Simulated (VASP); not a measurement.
Runs of VASP 6.6.1 on C. The structure is that of space group Fd-3m (No. 227), or close to it. The cells are those of the table. 

| task | cell | cutoff (eV) | k mesh for the DOS | occupations for the DOS | gap on the mesh (eV) | pressure (GPa) |
| --- | --- | --- | --- | --- | --- | --- |
| relaxation of cell and atoms | relaxed from a = 3.157 Å, angles 60.0°, 2 atoms | 600 | - | - | 4.13 | 0.0 |
| single point | a = 2.474 Å, angles 60.0°, 2 atoms | 520 | - | - | 4.27 | 30.6 |
| single point | a = 2.500 Å, angles 60.0°, 2 atoms | 520 | - | - | 4.20 | (a) |
| single point | a = 2.575 Å, angles 60.0°, 2 atoms | 520 | - | - | 4.01 | (b) |

Alike in all rows: level PBE; potentials or basis VASP PAW PBE potentials, release 64 (C); no spin polarisation; k mesh 13 × 13 × 13; smearing fermi-dirac 0.05 eV.

Q: Estimate the missing entries.

A: (a) 14.7; (b) -22.2.

A k mesh can miss the band edges.

Wall-clock times with 2 atoms in the input: PBE single point (3 runs), 13 to 14 s each; PBE cell relaxation, 1.9 min. They ran on one MPI rank of Intel Xeon 8259CL. Launch command: `mpirun -np 1 vasp_std > vasp.out`. Each time covers all that its run computed. The hosts were shared with other jobs.
